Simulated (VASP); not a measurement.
# C in VASP: single point with PBEsol

Aim: the single point of C with PBEsol.

Everything below comes from runs of VASP 6.6.1. Logs are shortened: lines on timing, memory, paths and dates and some standing lists are left out, and cuts for length are marked.

### 1 The cell of the first run

The cell holds a sheet with vacuum, 2 atoms: a = 2.459 Å, b = 2.459 Å, c = 23.800 Å, α = 90.00°, β = 90.00°, γ = 120.00°.

### 2 Single point, PBEsol

File INCAR:

```
PREC = Accurate
ENCUT = 520
EDIFF = 1E-6
ISMEAR = 0
SIGMA = 0.03
LREAL = F
LASPH = T
NELM = 120
ALGO = Normal
ISIF = 2
LWAVE = F
LCHARG = F
LDIPOL = T
IDIPOL = 3
DIPOL = 0.5 0.5 0.294
GGA = PS
NBANDS = 11
GGA_COMPAT = F
NELMDL = -8
```

File KPOINTS:

```
regular mesh
0
Gamma
  18 18 1
```

File POSCAR:

```
C
1.0
    2.4586883805      0.0000000000      0.0000000000
   -1.2293441903      2.1292865975      0.0000000000
    0.0000000000      0.0000000000     23.8000000000
C
2
Direct
    0.3333333333      0.6666666667      0.2941176471
    0.6666666667      0.3333333333      0.2941176471
```

Potentials or basis: VASP PAW PBE potentials, release 64 (C).

On the command line:

```bash
> cat potpaw_PBE.64/C/POTCAR > POTCAR
> mpirun -np 1 vasp_std > vasp.out
```

OUTCAR:

```text
PREC = Accurate
   ENCUT = 520
   EDIFF = 1E-6
   ISMEAR = 0
   LREAL = F
   LASPH = T
   NELM = 120
   ISIF = 2
   GGA = PS
   NELMDL = -8

 ion  position               nearest neighbor table
   1  0.333  0.667  0.294-   2 1.42   2 1.42   2 1.42
   2  0.667  0.333  0.294-   1 1.42   1 1.42   1 1.42

  LATTYP: Found a hexagonal cell.
 ALAT       =     2.4586883805
 C/A-ratio  =     9.6799578949

  Lattice vectors:

 A1 = (   2.4586883805,   0.0000000000,   0.0000000000)
 A2 = (  -1.2293441903,   2.1292865975,   0.0000000000)
 A3 = (   0.0000000000,   0.0000000000,  23.8000000000)

Analysis of symmetry for initial positions (statically):
=====================================================================
 Subroutine PRICEL returns:
 Original cell was already a primitive cell.

 Routine SETGRP: Setting up the symmetry group for a
 hexagonal supercell.

 Subroutine GETGRP returns: Found 24 space group operations
 (whereof 12 operations were pure point group operations)
 out of a pool of 24 trial point group operations.

The static configuration has the point symmetry C_6v.
 The point group associated with its full space group is D_6h.

Analysis of symmetry for dynamics (positions and initial velocities):
=====================================================================
 Subroutine PRICEL returns:
 Original cell was already a primitive cell.

 Routine SETGRP: Setting up the symmetry group for a
 hexagonal supercell.

 Subroutine GETGRP returns: Found 24 space group operations
 (whereof 12 operations were pure point group operations)
 out of a pool of 24 trial point group operations.

The dynamic configuration has the point symmetry C_6v.
 The point group associated with its full space group is D_6h.

 Subroutine INISYM returns: Found 24 space group operations
 (whereof 12 operations are pure point group operations),
 and found     1 'primitive' translations

----------------------------------------------------------------------------------------

                                     Primitive cell

  volume of cell :     124.5990

  direct lattice vectors                    reciprocal lattice vectors
     2.458688380  0.000000000  0.000000000     0.406720920  0.234820433  0.000000000
    -1.229344190  2.129286598  0.000000000     0.000000000  0.469640865  0.000000000
     0.000000000  0.000000000 23.800000000     0.000000000  0.000000000  0.042016807

  length of vectors
     2.458688380  2.458688381 23.800000000     0.469640865  0.469640865  0.042016807

  position of ions in fractional coordinates (direct lattice)
     0.333333333  0.666666667  0.294117647
     0.666666667  0.333333333  0.294117647

  ion indices of the primitive-cell ions
   primitive index   ion index
                 1           1
                 2           2

----------------------------------------------------------------------------------------

 KPOINTS: regular mesh

Automatic generation of k-mesh.
 Grid dimensions read from file:
 generate k-points for:   18   18    1

 Generating k-lattice:

  Cartesian coordinates                     Fractional coordinates (reciprocal lattice)
     0.022595607  0.013045580  0.000000000     0.055555556 -0.000000000  0.000000000
     0.000000000  0.026091159  0.000000000     0.000000000  0.055555556  0.000000000
     0.000000000  0.000000000  0.042016807     0.000000000  0.000000000  1.000000000

  Length of vectors
     0.026091159  0.026091159  0.042016807

  Shift w.r.t. Gamma in fractional coordinates (k-lattice)
     0.000000000  0.000000000  0.000000000

 Subroutine IBZKPT returns following result:
 ===========================================

 Found     37 irreducible k-points:

 Following reciprocal coordinates:
            Coordinates               Weight
  0.000000  0.000000  0.000000      1.000000
  0.055556  0.000000  0.000000      6.000000
  0.111111  0.000000  0.000000      6.000000
  0.166667  0.000000  0.000000      6.000000
  0.222222  0.000000  0.000000      6.000000
  0.277778  0.000000  0.000000      6.000000
[... 16 lines left out ...]
  0.333333  0.111111  0.000000     12.000000
  0.388889  0.111111  0.000000     12.000000
 [... further k-points ...]
   k-points           NKPTS =     37   k-points in BZ     NKDIM =     37   number of bands    NBANDS=     11
   number of dos      NEDOS =    301   number of ions     NIONS =      2
   total plane-waves  NPLWV =  58320
   dimension x,y,z NGX =    18 NGY =   18 NGZ =  180
   dimension x,y,z NGXF=    36 NGYF=   36 NGZF=  360
   ions per type =               2
   NGX,Y,Z   is equivalent  to a cutoff of  12.17, 12.17, 12.57 a.u.
   NGXF,Y,Z  is equivalent  to a cutoff of  24.34, 24.34, 25.15 a.u.
 SYSTEM =  unknown system
   PREC   = accura    normal or accurate (medium, high low for compatibility)
   ISTART =      0    job   : 0-new  1-cont  2-samecut
   ICHARG =      2    charge: 1-file 2-atom 10-const
   ISPIN  =      1    spin polarized calculation?
   LNONCOLLINEAR =      F non collinear calculations
   LSORBIT =      F    spin-orbit coupling
   LASPH  =      T    aspherical Exc in radial PAW
   ENCUT  =  520.0 eV  38.22 Ry    6.18 a.u.   4.57  4.57 44.25*2*pi/ulx,y,z
   NELM   =    120;   NELMIN=  2; NELMDL= -8     # of ELM steps
   EDIFF  = 0.1E-05   stopping-criterion for ELM
   LREAL  =      F    real-space projection
   EDIFFG = 0.1E-04   stopping-criterion for IOM
   NSW    =      0    number of steps for IOM
   IBRION =     -1    ionic relax: 0-MD 1-quasi-New 2-CG
   NFREE  =      0    steps in history (QN), initial steepest desc. (CG)
   ISIF   =      2    stress and relaxation
   ISYM   =      2    0-nonsym 1-usesym 2-fastsym
   POTIM  = 0.5000    time-step for ionic-motion
   TEBEG  =    0.0;   TEEND  =   0.0 temperature during run
   PSTRESS=    0.0 pullay stress
   NELECT =       8.0000    total number of electrons
   NUPDOWN=      -1.0000    fix difference up-down
   EMIN   =  10.00;   EMAX   =-10.00  energy-range for DOS
   EFERMI =   0.00;   METHOD = LEGACY
   ISMEAR =     0;   SIGMA  =   0.03  broadening in eV -4-tet -1-fermi 0-gaus
   EFERMI_NEDOS =   21; number of points for ismear=-14 and -15
   IALGO  =     38    algorithm
   IMIX   =      4    mixing-type and parameters
     AMIX     =   0.40;   BMIX     =  1.00
     AMIX_MAG =   1.60;   BMIX_MAG =  1.00
  volume/ion in A,a.u.               =      62.30       420.42
  Fermi-wavevector in a.u.,A,eV,Ry     =   0.655541  1.238793  5.846889  0.429734
  Thomas-Fermi vector in A             =   1.726450
   LORBIT       =      0    0 simple, 1 ext, 2 COOP (PROOUT), +10 PAW based schemes
   GGA     = PS    functional components
   LHFCALC =     F    Hartree Fock is set to
   AEXX    =    0.0000 exact exchange contribution
   IVDW    =     0    specifies the selected vdW correction
   LEPSILON=     F    determine dielectric tensor
   LRPA    =     F    only Hartree local field effects (RPA)
 non-spin polarized calculation
 Gauss-broadening in eV      SIGMA  =   0.03
  energy-cutoff  :      520.00
  volume of cell :      124.60
 maximum number of plane-waves:      3406
   NGX =  9   NGY =  9   NGZ = 89

 dipolmoment           0.000000      0.000000     -0.000000 electrons x Angstroem

 number of electron       7.9999997 magnetization

 dipolmoment           0.000000      0.000000      0.000001 electrons x Angstroem

 Free energy of the ion-electron system (eV)
  ---------------------------------------------------
  ext. energy  EPLUGINS =         0.00000000
  ---------------------------------------------------
  free energy    TOTEN  =       -19.28209581 eV

  energy without entropy =      -19.28188685  energy(sigma->0) =      -19.28199133

 E-fermi :  -3.0345     XC(G=0):  -1.8186

 val. band max:       -3.0344752680   @ k =   0.3333   0.3333   0.0000
 cond. band min:      -3.0344752625   @ k =   0.3333   0.3333   0.0000
 fundamental gap:      0.0000000055
 Fermi energy:        -3.0344752652

 k-point     1 :       0.0000    0.0000    0.0000
  band No.  band energies     occupation
      1     -22.5901      2.00000
      2     -10.7433      2.00000
      3      -6.0373      2.00000
      4      -6.0373      2.00000
      5       0.3434      0.00000
      6       1.1225      0.00000
      7       1.3633      0.00000
      8       1.9680      0.00000
      9       2.2880      0.00000
     10       3.4195      0.00000
     11       3.8488      0.00000

 k-point     2 :       0.0556    0.0000    0.0000
  band No.  band energies     occupation
      1     -22.5167      2.00000
      2     -10.6553      2.00000
      3      -6.3359      2.00000
      4      -6.1966      2.00000
      5       0.4427      0.00000
      6       1.2236      0.00000
      7       1.4655      0.00000
      8       2.0695      0.00000
      9       2.3894      0.00000
     10       3.5204      0.00000
     11       3.9489      0.00000

 k-point     3 :       0.1111    0.0000    0.0000
  band No.  band energies     occupation
      1     -22.2970      2.00000
      2     -10.3922      2.00000
      3      -7.1564      2.00000
      4      -6.6191      2.00000
      5       0.7408      0.00000
      6       1.5267      0.00000
      7       1.7722      0.00000
      8       2.3740      0.00000
      9       2.6937      0.00000
     10       3.8229      0.00000
     11       4.2489      0.00000

 k-point     4 :       0.1667    0.0000    0.0000
  band No.  band energies     occupation
      1     -21.9318      2.00000
      2      -9.9572      2.00000
      3      -8.3356      2.00000
      4      -7.1866      2.00000
      5       1.2374      0.00000
      6       2.0310      0.00000
      7       2.2832      0.00000
      8       2.8810      0.00000
      9       3.2006      0.00000
     10       4.3256      0.00000
     11       4.7435      0.00000

 k-point     5 :       0.2222    0.0000    0.0000
  band No.  band energies     occupation
      1     -21.4232      2.00000
      2      -9.7167      2.00000
      3      -9.3566      2.00000
      4      -7.7889      2.00000
      5       1.9318      0.00000
      6       2.7331      0.00000
      7       2.9987      0.00000
      8       3.5874      0.00000
      9       3.9091      0.00000
     10       4.9447      0.00000
     11       5.1242      0.00000
[... 211 lines left out ...]
 k-point    21 :       0.2222    0.1111    0.0000
  band No.  band energies     occupation
      1     -20.5595      2.00000
      2     -11.1740      2.00000
      3      -9.1809      2.00000
      4      -8.3504      2.00000
      5       3.1218      0.00000
      6       3.1820      0.00000
      7       3.9517      0.00000
      8       4.2254      0.00000
      9       4.8063      0.00000
     10       5.1260      0.00000
     11       6.1073      0.00000

 k-point    22 :       0.2778    0.1111    0.0000
  band No.  band energies     occupation
      1     -19.7778      2.00000
      2     -12.5686      2.00000
      3      -9.6939      2.00000
      4      -7.4683      2.00000
      5       1.7248      0.00000
      6       4.2047      0.00000
      7       5.0425      0.00000
      8       5.3488      0.00000
      9       5.9143      0.00000
     10       5.9371      0.00000
     11       6.2646      0.00000

 k-point    23 :       0.3333    0.1111    0.0000
  band No.  band energies     occupation
      1     -18.8709      2.00000
      2     -13.9535      2.00000
      3     -10.0659      2.00000
      4      -6.5035      2.00000
      5       0.3013      0.00000
      6       5.4507      0.00000
      7       5.8218      0.00000
      8       6.3231      0.00000
      9       6.6795      0.00000
     10       7.2165      0.00000
     11       7.5657      0.00000

 k-point    24 :       0.3889    0.1111    0.0000
  band No.  band energies     occupation
      1     -17.8662      2.00000
      2     -15.2590      2.00000
      3     -10.2914      2.00000
      4      -5.5930      2.00000
      5      -0.9028      0.00000
      6       5.6702      0.00000
      7       6.9501      0.00000
      8       7.7557      0.00000
      9       8.2110      0.00000
     10       8.6934      0.00000
     11       9.0773      0.00000

 [... further k-points ...]

------------------------ aborting loop because EDIFF is reached ----------------------------------------

 vacuum level on the upper side and lower side of the slab       (xc-potential included)        -0.010        -0.010

  FORCE on cell =-STRESS in cart. coord.  units (eV):
  Direction    XX          YY          ZZ          XY          YZ          ZX
  --------------------------------------------------------------------------------------
  -------------------------------------------------------------------------------------
  Total        0.1227339      0.1227339     -0.0103661     -0.0000000      0.0000000     -0.0000000
  in kB        1.5781940      1.5781940     -0.1332942     -0.0000000      0.0000000     -0.0000000
  external PRESSURE =       1.0076979 kB  Pullay stress =       0.0000000 kB

 VOLUME and BASIS-vectors are now :
 -----------------------------------------------------------------------------
  energy-cutoff  :      520.00
  volume of cell :      124.60
      direct lattice vectors                 reciprocal lattice vectors
     2.458688380  0.000000000  0.000000000     0.406720920  0.234820433  0.000000000
    -1.229344190  2.129286598  0.000000000     0.000000000  0.469640865  0.000000000
     0.000000000  0.000000000 23.800000000     0.000000000  0.000000000  0.042016807

 POSITION                                       TOTAL-FORCE (eV/Angst)
 -----------------------------------------------------------------------------------
     -0.00000      1.41952      7.00000        -0.000000     -0.000000      0.000000
      1.22934      0.70976      7.00000         0.000000      0.000000     -0.000000
 -----------------------------------------------------------------------------------
    total drift:                                0.000000      0.000000      0.000006

  FREE ENERGIE OF THE ION-ELECTRON SYSTEM (eV)
  ---------------------------------------------------
  free  energy   TOTEN  =       -19.2820958092 eV

  energy  without entropy=      -19.2818868501  energy(sigma->0) =      -19.28199133

 vacuum level on the upper side and lower side of the slab         1.258         1.258
```

Run time: 55 s. Hardware: 1 thread of Intel Xeon 8481C, shared host; peak memory 0.23 GiB.

What came out:

```yaml
Free_energy: -19.2821 eV
Band_gap_on_the_k_mesh: zero (filled and empty bands touch)
```

Caveat: the PAW data sets were made with another functional, which shifts forces and pressure a little.
